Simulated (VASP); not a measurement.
# KOs3 in VASP: a series of runs

Runs on KOs3. Level: PBE. Tasks: single point, relaxation of cell and atoms.

Everything below comes from runs of VASP 6.6.1. Logs are shortened: lines on timing, memory, paths and dates and some standing lists are left out, and cuts for length are marked.

### 1 The cell of the first run

The typed cell holds 4 atoms: a = 4.507 Å, b = 4.507 Å, c = 4.507 Å, α = 119.98°, β = 119.98°, γ = 90.03°.

### 2 Single point, PBE

The input, INCAR:

```
PREC     = Accurate       # precision mode
ENCUT    = 520            # plane-wave cutoff, eV
EDIFF    = 1E-6           # SCF threshold, eV
ISMEAR   = 0              # smearing method
SIGMA    = 0.1            # smearing width, eV
LREAL    = F              # projectors in reciprocal space
LASPH    = T              # aspherical terms in the spheres
NELM     = 60             # most SCF steps
ALGO     = Normal         # electronic algorithm
ISIF     = 2              # what is computed and relaxed
LWAVE    = F              # write WAVECAR
LCHARG   = T              # write CHGCAR
GGA      = PE             # functional
LELF     = T              # ELF
LVHAR    = T            
NBANDS   = 24             # bands
```

The input, KPOINTS:

```
regular mesh
0
Gamma
  6 6 6
```

The input, POSCAR:

```
KOs3
1.0
   -2.2540936554      2.2540936554      3.1859340509
    2.2540936554     -2.2540936554      3.1859340509
    2.2540936554      2.2540936554     -3.1859340509
K Os
1 3
Direct
    0.0000000000      0.0000000000      0.0000000000
    0.5000000000      0.5000000000      0.0000000000
    0.2500000000      0.7500000000      0.5000000000
    0.7500000000      0.2500000000      0.5000000000
```

Potentials or basis: VASP PAW PBE potentials, release 64 (K_sv, Os).

Command:

```sh
cat potpaw_PBE.64/K_sv/POTCAR potpaw_PBE.64/Os/POTCAR > POTCAR
mpirun -np 1 vasp_std > vasp.out
```

OUTCAR:

```text
PREC = Accurate
   ENCUT = 520
   EDIFF = 1E-6
   ISMEAR = 0
   LREAL = F
   LASPH = T
   NELM = 60
   ISIF = 2
   GGA = PE

 ion  position               nearest neighbor table
   1  0.000  0.000  0.000-   4 2.76   3 2.76   3 2.76   4 2.76   3 2.76   4 2.76   4 2.76   3 2.76
                             2 3.19   2 3.19   2 3.19   2 3.19   2 3.19   2 3.19
   2  0.500  0.500  0.000-   3 2.76   4 2.76   3 2.76   4 2.76   3 2.76   4 2.76   3 2.76   4 2.76
                             1 3.19   1 3.19   1 3.19   1 3.19   1 3.19   1 3.19
   3  0.250  0.750  0.500-   1 2.76   2 2.76   1 2.76   2 2.76   1 2.76   2 2.76   1 2.76   2 2.76
                             4 3.19   4 3.19   4 3.19   4 3.19   4 3.19   4 3.19
   4  0.750  0.250  0.500-   2 2.76   1 2.76   1 2.76   2 2.76   1 2.76   2 2.76   2 2.76   1 2.76
                             3 3.19   3 3.19   3 3.19   3 3.19   3 3.19   3 3.19

  LATTYP: Found a body centered tetragonal cell.
 ALAT       =     4.5081873108
 C/A-ratio  =     1.4133991475

  Lattice vectors:

 A1 = (  -2.2540936554,   2.2540936554,   3.1859340509)
 A2 = (   2.2540936554,  -2.2540936554,   3.1859340509)
 A3 = (   2.2540936554,   2.2540936554,  -3.1859340509)

Analysis of symmetry for initial positions (statically):
=====================================================================
 Subroutine PRICEL returns:
 Original cell was already a primitive cell.

 Routine SETGRP: Setting up the symmetry group for a
 body centered tetragonal supercell.

 Subroutine GETGRP returns: Found 16 space group operations
 (whereof 16 operations were pure point group operations)
 out of a pool of 16 trial point group operations.

The static configuration has the point symmetry D_4h.

Analysis of symmetry for dynamics (positions and initial velocities):
=====================================================================
 Subroutine PRICEL returns:
 Original cell was already a primitive cell.

 Routine SETGRP: Setting up the symmetry group for a
 body centered tetragonal supercell.

 Subroutine GETGRP returns: Found 16 space group operations
 (whereof 16 operations were pure point group operations)
 out of a pool of 16 trial point group operations.

The dynamic configuration has the point symmetry D_4h.

 Subroutine INISYM returns: Found 16 space group operations
 (whereof 16 operations are pure point group operations),
 and found     1 'primitive' translations

----------------------------------------------------------------------------------------

                                     Primitive cell

  volume of cell :      64.7501

  direct lattice vectors                    reciprocal lattice vectors
    -2.254093655  2.254093655  3.185934051     0.000000000  0.221818645  0.156939846
     2.254093655 -2.254093655  3.185934051     0.221818645  0.000000000  0.156939846
     2.254093655  2.254093655 -3.185934051     0.221818645  0.221818645  0.000000000

  length of vectors
     4.506889414  4.506889414  4.506889414     0.271723438  0.271723438  0.313698936

  position of ions in fractional coordinates (direct lattice)
     0.000000000  0.000000000  0.000000000
     0.500000000  0.500000000  0.000000000
     0.250000000  0.750000000  0.500000000
     0.750000000  0.250000000  0.500000000

  ion indices of the primitive-cell ions
   primitive index   ion index
                 1           1
                 2           2
                 3           3
                 4           4

----------------------------------------------------------------------------------------

 KPOINTS: regular mesh

Automatic generation of k-mesh.
 Grid dimensions read from file:
 generate k-points for:    6    6    6

 Generating k-lattice:

  Cartesian coordinates                     Fractional coordinates (reciprocal lattice)
     0.000000000  0.036969774  0.026156641     0.166666667  0.000000000  0.000000000
     0.036969774  0.000000000  0.026156641     0.000000000  0.166666667  0.000000000
     0.036969774  0.036969774  0.000000000     0.000000000  0.000000000  0.166666667

  Length of vectors
     0.045287240  0.045287240  0.052283156

  Shift w.r.t. Gamma in fractional coordinates (k-lattice)
     0.000000000  0.000000000  0.000000000

 Subroutine IBZKPT returns following result:
 ===========================================

 Found     30 irreducible k-points:

 Following reciprocal coordinates:
            Coordinates               Weight
  0.000000  0.000000  0.000000      1.000000
  0.166667  0.000000  0.000000      8.000000
  0.333333  0.000000  0.000000      8.000000
  0.500000  0.000000  0.000000      4.000000
  0.166667  0.166667  0.000000      8.000000
  0.333333  0.166667 -0.000000     16.000000
[... 16 lines left out ...]
 -0.333333 -0.333333  0.166667      8.000000
 -0.166667 -0.333333  0.166667      8.000000
 [... further k-points ...]
   k-points           NKPTS =     30   k-points in BZ     NKDIM =     30   number of bands    NBANDS=     24
   number of dos      NEDOS =    301   number of ions     NIONS =      4
   total plane-waves  NPLWV =  46656
   dimension x,y,z NGX =    36 NGY =   36 NGZ =   36
   dimension x,y,z NGXF=    72 NGYF=   72 NGZF=   72
   ions per type =               1   3
   NGX,Y,Z   is equivalent  to a cutoff of  13.28, 13.28, 13.28 a.u.
   NGXF,Y,Z  is equivalent  to a cutoff of  26.56, 26.56, 26.56 a.u.
 SYSTEM =  unknown system
   PREC   = accura    normal or accurate (medium, high low for compatibility)
   ISTART =      0    job   : 0-new  1-cont  2-samecut
   ICHARG =      2    charge: 1-file 2-atom 10-const
   ISPIN  =      1    spin polarized calculation?
   LNONCOLLINEAR =      F non collinear calculations
   LSORBIT =      F    spin-orbit coupling
   LASPH  =      T    aspherical Exc in radial PAW
   ENCUT  =  520.0 eV  38.22 Ry    6.18 a.u.   8.38  8.38  8.38*2*pi/ulx,y,z
   NELM   =     60;   NELMIN=  2; NELMDL= -5     # of ELM steps
   EDIFF  = 0.1E-05   stopping-criterion for ELM
   LREAL  =      F    real-space projection
   EDIFFG = 0.1E-04   stopping-criterion for IOM
   NSW    =      0    number of steps for IOM
   IBRION =     -1    ionic relax: 0-MD 1-quasi-New 2-CG
   NFREE  =      0    steps in history (QN), initial steepest desc. (CG)
   ISIF   =      2    stress and relaxation
   ISYM   =      2    0-nonsym 1-usesym 2-fastsym
   POTIM  = 0.5000    time-step for ionic-motion
   TEBEG  =    0.0;   TEEND  =   0.0 temperature during run
   PSTRESS=    0.0 pullay stress
   NELECT =      33.0000    total number of electrons
   NUPDOWN=      -1.0000    fix difference up-down
   EMIN   =  10.00;   EMAX   =-10.00  energy-range for DOS
   EFERMI =   0.00;   METHOD = LEGACY
   ISMEAR =     0;   SIGMA  =   0.10  broadening in eV -4-tet -1-fermi 0-gaus
   EFERMI_NEDOS =   21; number of points for ismear=-14 and -15
   IALGO  =     38    algorithm
   IMIX   =      4    mixing-type and parameters
     AMIX     =   0.40;   BMIX     =  1.00
     AMIX_MAG =   1.60;   BMIX_MAG =  1.00
  volume/ion in A,a.u.               =      16.19       109.24
  Fermi-wavevector in a.u.,A,eV,Ry     =   1.307673  2.471144 23.266090  1.710009
  Thomas-Fermi vector in A             =   2.438392
   LORBIT       =      0    0 simple, 1 ext, 2 COOP (PROOUT), +10 PAW based schemes
   GGA     = PE    functional components
   LHFCALC =     F    Hartree Fock is set to
   AEXX    =    0.0000 exact exchange contribution
   IVDW    =     0    specifies the selected vdW correction
   LEPSILON=     F    determine dielectric tensor
   LRPA    =     F    only Hartree local field effects (RPA)
 non-spin polarized calculation
 Gauss-broadening in eV      SIGMA  =   0.10
  energy-cutoff  :      520.00
  volume of cell :       64.75
 maximum number of plane-waves:      1807
 NGX is ok and might be reduce to    36

 number of electron      33.0000001 magnetization

 Free energy of the ion-electron system (eV)
  ---------------------------------------------------
  ext. energy  EPLUGINS =         0.00000000
  ---------------------------------------------------
  free energy    TOTEN  =       -27.84649091 eV

  energy without entropy =      -27.81194538  energy(sigma->0) =      -27.82921814

 E-fermi :   6.6527     XC(G=0): -12.6743

 val. band max:        6.6509049543   @ k =   0.5000   0.0000   0.0000
 cond. band min:       6.6830007779   @ k =   0.3333   0.0000   0.0000
 fundamental gap:      0.0320958236
 Fermi energy:         6.6527110689

 k-point     1 :       0.0000    0.0000    0.0000
  band No.  band energies     occupation
      1     -22.9729      2.00000
      2      -6.9716      2.00000
      3      -6.9716      2.00000
      4      -6.9714      2.00000
      5      -1.3724      2.00000
      6       1.3495      2.00000
[... 16 lines left out ...]
     23      12.4635      0.00000
     24      12.4635      0.00000

 k-point     2 :       0.1667    0.0000    0.0000
  band No.  band energies     occupation
      1     -22.9661      2.00000
      2      -7.0504      2.00000
      3      -6.9732      2.00000
      4      -6.9731      2.00000
      5      -0.8264      2.00000
      6       1.6458      2.00000
[... 16 lines left out ...]
     23      12.1133      0.00000
     24      13.2068      0.00000

 k-point     3 :       0.3333    0.0000    0.0000
  band No.  band energies     occupation
      1     -22.9526      2.00000
      2      -7.1685      2.00000
      3      -6.9754      2.00000
      4      -6.9753      2.00000
      5       0.4227      2.00000
      6       2.3226      2.00000
[... 16 lines left out ...]
     23      11.5700      0.00000
     24      13.6909      0.00000

 k-point     4 :       0.5000    0.0000    0.0000
  band No.  band energies     occupation
      1     -22.9460      2.00000
      2      -7.2147      2.00000
      3      -6.9760      2.00000
      4      -6.9758      2.00000
      5       1.4174      2.00000
      6       2.5071      2.00000
[... 16 lines left out ...]
     23      11.3368      0.00000
     24      13.7807      0.00000

 k-point     5 :       0.1667    0.1667    0.0000
  band No.  band energies     occupation
      1     -22.9573      2.00000
      2      -7.1248      2.00000
      3      -6.9843      2.00000
      4      -6.9626      2.00000
      5      -0.0875      2.00000
      6       1.8961      2.00000
[... 16 lines left out ...]
     23      13.1709      0.00000
     24      13.5249      0.00000

 k-point     6 :       0.3333    0.1667   -0.0000
  band No.  band energies     occupation
      1     -22.9466      2.00000
      2      -7.1615      2.00000
      3      -6.9945      2.00000
      4      -6.9767      2.00000
      5       0.9176      2.00000
      6       2.0247      2.00000
[... 16 lines left out ...]
     23      11.7960      0.00000
     24      14.0728      0.00000
[... 379 lines left out ...]
 k-point    21 :      -0.3333    0.5000    0.1667
  band No.  band energies     occupation
      1     -22.9414      2.00000
      2      -7.1094      2.00000
      3      -7.0480      2.00000
      4      -6.9532      2.00000
      5       1.2414      2.00000
      6       1.6785      2.00000
[... 16 lines left out ...]
     23      10.0412      0.00000
     24      13.5596      0.00000

 k-point    22 :      -0.1667    0.5000    0.1667
  band No.  band energies     occupation
      1     -22.9447      2.00000
      2      -7.1753      2.00000
      3      -7.0026      2.00000
      4      -6.9592      2.00000
      5       1.2405      2.00000
      6       1.8537      2.00000
[... 16 lines left out ...]
     23      10.8317      0.00000
     24      13.2866      0.00000

 k-point    23 :      -0.3333   -0.3333    0.1667
  band No.  band energies     occupation
      1     -22.9453      2.00000
      2      -7.1680      2.00000
      3      -6.9813      2.00000
      4      -6.9556      2.00000
      5       0.9937      2.00000
      6       1.6675      2.00000
[... 16 lines left out ...]
     23      10.9129      0.00000
     24      12.9799      0.00000

 k-point    24 :      -0.1667   -0.3333    0.1667
  band No.  band energies     occupation
      1     -22.9532      2.00000
      2      -7.1702      2.00000
      3      -6.9679      2.00000
      4      -6.9490      2.00000
      5       0.3148      2.00000
      6       2.0419      2.00000
[... 16 lines left out ...]
     23      11.2946      0.00000
     24      12.8364      0.00000

 [... further k-points ...]
[... 5 lines left out ...]
  --------------------------------------------------------------------------------------
  -------------------------------------------------------------------------------------
  Total        0.3357982      0.3357982      0.3613600      0.0000000     -0.0000000      0.0000000
  in kB        8.3089910      8.3089910      8.9414905      0.0000000     -0.0000000      0.0000000
  external PRESSURE =       8.5198242 kB  Pullay stress =       0.0000000 kB

 VOLUME and BASIS-vectors are now :
 -----------------------------------------------------------------------------
  energy-cutoff  :      520.00
  volume of cell :       64.75
      direct lattice vectors                 reciprocal lattice vectors
    -2.254093655  2.254093655  3.185934051     0.000000000  0.221818645  0.156939846
     2.254093655 -2.254093655  3.185934051     0.221818645  0.000000000  0.156939846
     2.254093655  2.254093655 -3.185934051     0.221818645  0.221818645  0.000000000

 POSITION                                       TOTAL-FORCE (eV/Angst)
 -----------------------------------------------------------------------------------
      0.00000      0.00000      0.00000        -0.000000      0.000000      0.000000
      0.00000      0.00000      3.18593        -0.000000      0.000000      0.000000
      2.25409      0.00000      1.59297         0.000000     -0.000000     -0.000000
      0.00000      2.25409      1.59297         0.000000     -0.000000     -0.000000
 -----------------------------------------------------------------------------------
    total drift:                               -0.000000      0.000000      0.000000

  FREE ENERGIE OF THE ION-ELECTRON SYSTEM (eV)
  ---------------------------------------------------
  free  energy   TOTEN  =       -27.8464909122 eV

  energy  without entropy=      -27.8119453769  energy(sigma->0) =      -27.82921814
```

Run time: 30 s. Hardware: 1 thread of Intel Xeon 6975P-C (Granite Rapids), shared host; peak memory 0.22 GiB.

Results:

```yaml
Free_energy: -27.8465 eV
Pressure: 0.9 GPa
Band_gap_on_the_k_mesh: zero (an odd number of electrons rules out a gap without spin polarisation)
```

Caveat: spin-orbit coupling is left out, which moves the levels of the heavy elements.

### 3 Single point, PBE

The input, INCAR:

```
SYSTEM = KOs3
  ALGO = Normal
  EDIFF = 1E-7
  ENCUT = 520
  GGA = PE
  ISIF = 2
  ISMEAR = 0
  LASPH = .TRUE.
  LCHARG = .FALSE.
  LREAL = .FALSE.
  LWAVE = .FALSE.
  NBANDS = 24
  NELM = 100
  PREC = Accurate
  SIGMA = 0.1
```

The input, KPOINTS:

```
k-points
0
G
  12 12 12
  0 0 0
```

The input, POSCAR:

```
KOs3
1.0
    0.0000000000      3.1889949716      3.1889949716
    3.1889949716      0.0000000000      3.1889949716
    3.1889949716      3.1889949716      0.0000000000
K Os
1 3
Direct
    0.0000000000      0.0000000000      0.0000000000
    0.5000000000      0.5000000000      0.5000000000
    0.7500000000      0.7500000000      0.7500000000
    0.2500000000      0.2500000000      0.2500000000
```

Potentials or basis: VASP PAW PBE potentials, release 64 (K_sv, Os).

Command:

```sh
cat potpaw_PBE.64/K_sv/POTCAR potpaw_PBE.64/Os/POTCAR > POTCAR
mpirun -np 1 vasp_std > vasp.out
```

It took 57 s on 1 thread of Intel Xeon 6975P-C (Granite Rapids), shared host; peak memory 0.26 GiB.

Results (log left out):

```yaml
Free_energy: -27.8415 eV
Pressure: 0.6 GPa
Band_gap_on_the_k_mesh: zero (an odd number of electrons rules out a gap without spin polarisation)
```

Levels at points of the mesh, in eV from the Fermi level:
```
           k point  band 14  band 15  band 16  band 17  band 18  band 19
(0.00, 0.00, 0.00)    -0.40    -0.40    -0.40     0.12     0.12     0.75
(0.50, 0.00, 0.00)    -2.13    -2.13    -1.96     0.00     0.00     1.00
(0.50, 0.50, 0.00)    -1.70    -0.48    -0.26     0.50     0.50     0.66
```

Caveat: spin-orbit coupling is left out, which moves the levels of the heavy elements.

### 4 Relaxation of cell and atoms, PBE

The input, INCAR:

```
SYSTEM = KOs3
PREC = Accurate
ENCUT = 600
EDIFF = 1E-7
ISMEAR = 0
SIGMA = 0.1
LREAL = .FALSE.
LASPH = .TRUE.
NELM = 80
ALGO = Fast
ISIF = 3
LWAVE = .FALSE.
LCHARG = .FALSE.
GGA = PE
IBRION = 2
NSW = 100
EDIFFG = -0.01
```

The input, KPOINTS:

```
Automatic mesh
0
G
  12 12 12
  0 0 0
```

The input, POSCAR:

```
KOs3
1.0
    0.0000000000      3.1871578959      3.1871578959
    3.1871578959      0.0000000000      3.1871578959
    3.1871578959      3.1871578959      0.0000000000
K Os
1 3
Direct
    0.0000000000      0.0000000000      0.0000000000
    0.5000000000      0.5000000000      0.5000000000
    0.7500000000      0.7500000000      0.7500000000
    0.2500000000      0.2500000000      0.2500000000
```

Command:

```sh
cat potpaw_PBE.64/K_sv/POTCAR potpaw_PBE.64/Os/POTCAR > POTCAR
mpirun -np 1 vasp_std > vasp.out
```

Wall time 4 min (1 thread of Intel Xeon 6975P-C (Granite Rapids), shared host); peak memory 0.29 GiB.

The run converged. Its results:

```
Free energy                           : -27.8442 eV
Relaxed volume                        : 16.27 Å³/atom
Relaxed cell                          : a = 4.515 Å, b = 4.515 Å, c = 4.515 Å, α = 60.00°, β = 60.00°, γ = 60.00°
Space group after relaxing (to 0.1 Å) : Fm-3m (No. 225)
Energy gained by relaxing             : 0.2 meV/atom
Ionic steps                           : 3
Pressure after relaxing               : 0.0 GPa
Band gap on the k mesh                : zero (an odd number of electrons rules out a gap without spin polarisation)
```

Step by step:
| step | energy change (eV) | largest force (eV/Å) | pressure (GPa) | volume (Å³) |
| --- | --- | --- | --- | --- |
| 1 | 0.0000 | 0.0000 | 0.98 | 64.75 |
| 2 | 0.0024 | 0.0000 | -1.72 | 65.68 |
| 3 | -0.0010 | 0.0000 | 0.01 | 65.07 |

Final structure:
```
K Os
1.0
     0.00000    3.19242    3.19242
     3.19242    0.00000    3.19242
     3.19242    3.19242    0.00000
K Os
1 3
Direct
  0.00000 0.00000 0.00000
  0.50000 0.50000 0.50000
  0.75000 0.75000 0.75000
  0.25000 0.25000 0.25000
```

Levels at points of the mesh, in eV from the Fermi level:
| k point | band 12 | band 13 | band 14 | band 15 | band 16 | band 17 | band 18 | band 19 | band 20 |
| --- | --- | --- | --- | --- | --- | --- | --- | --- | --- |
| (0.00, 0.00, 0.00) | -2.64 | -2.64 | -0.39 | -0.39 | -0.39 | 0.12 | 0.12 | 0.74 | 0.74 |
| (0.50, 0.00, 0.00) | -2.94 | -2.94 | -2.12 | -2.12 | -1.95 | 0.00 | 0.00 | 0.99 | 0.99 |
| (0.50, 0.50, 0.00) | -2.31 | -1.69 | -1.69 | -0.48 | -0.26 | 0.50 | 0.50 | 0.65 | 1.45 |

Caveat: spin-orbit coupling is left out, which moves the levels of the heavy elements.

### 5 Summary

```tsv
task	cell	k mesh	cutoff (eV)	gap on the mesh (eV)	pressure (GPa)
single point	a = 4.507 Å, angles 120.0, 120.0, 90.0°, 4 atoms, atomic positions A	6 × 6 × 6	520	none	0.9
single point	a = 4.510 Å, angles 60.0°, 4 atoms, atomic positions B	12 × 12 × 12	520	none	0.6
relaxation of cell and atoms	relaxed from a = 4.507 Å, angles 60.0°, 4 atoms, atomic positions B	12 × 12 × 12	600	none	0.0
```

Alike in all rows: level PBE; potentials or basis VASP PAW PBE potentials, release 64 (K_sv, Os); no spin polarisation; smearing gaussian 0.1 eV.

Caveats: spin-orbit coupling is left out, which moves the levels of the heavy elements.

Total energies depend on the potentials used, so only differences within one code and one set of settings carry meaning.

The gap in the log of VASP goes by the Fermi energy; the results here count the filled bands.